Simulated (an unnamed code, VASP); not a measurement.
## One calculation of GaN, two programs

```
CELL_PARAMETERS angstrom
3.08460 0.00000 0.00000
-1.54230 2.67134 0.00000
0.00000 0.00000 5.08851
ATOMIC_POSITIONS crystal
Ga 0.33333 0.66667 0.00000
Ga 0.66667 0.33333 0.50000
N 0.33333 0.66667 0.37500
N 0.66667 0.33333 0.87500
```

Change from the starting cell: strain -0.030 along x and y, -0.015 along z, atoms carried along.

Alike in both runs: task single point; functional PBE; k mesh 12 × 12 × 6; occupations gaussian, width 0.05 eV; no spin polarisation.

```csv
,VASP,unnamed code
version,VASP 6.6.1,unnamed code
potentials or method,"VASP PAW PBE potentials, release 64 (Ga_d, N)","scalar-relativistic, plane waves, PAW"
plane-wave cutoff (eV),520,420
valence electrons in the cell,36,36
```

The unnamed code gave:

```
gap on the k mesh at the Fermi level (eV)                     : 2.42
least direct gap on the mesh (eV)                             : 2.42
pressure (GPa)                                                : 25.5
traceless stress, the component that is largest in VASP (GPa) : -3.22
rms of the force components (eV/Å)                            : 0.056
```

What did VASP give for the same quantities?

gap on the k mesh at the Fermi level (eV): 2.44; least direct gap on the mesh (eV): 2.44; pressure (GPa): 25.4; traceless stress, the component that is largest in VASP (GPa): -3.17; rms of the force components (eV/Å): 0.054.

Atom by atom the forces differ by 0.002 eV/Å (rms over components).

How long it took:

|  | VASP | unnamed code |
| --- | --- | --- |
| wall time | not given | 3.2 s |
| run on | 1 core | 1 thread |
| processor | Intel Xeon 6975P-C (Granite Rapids) | not recorded |
| launch command | `mpirun -np 1 vasp_std > vasp.out` | `dft run input.yaml --threads 1 --pin off --max-ram 1228MiB --backend cpu --events-out ev --progress --plain --runs-dir out` |

Each time is that of a single run on a shared host, so it is rough. A run may also have computed things that aren't shown. The unnamed code was a development build.
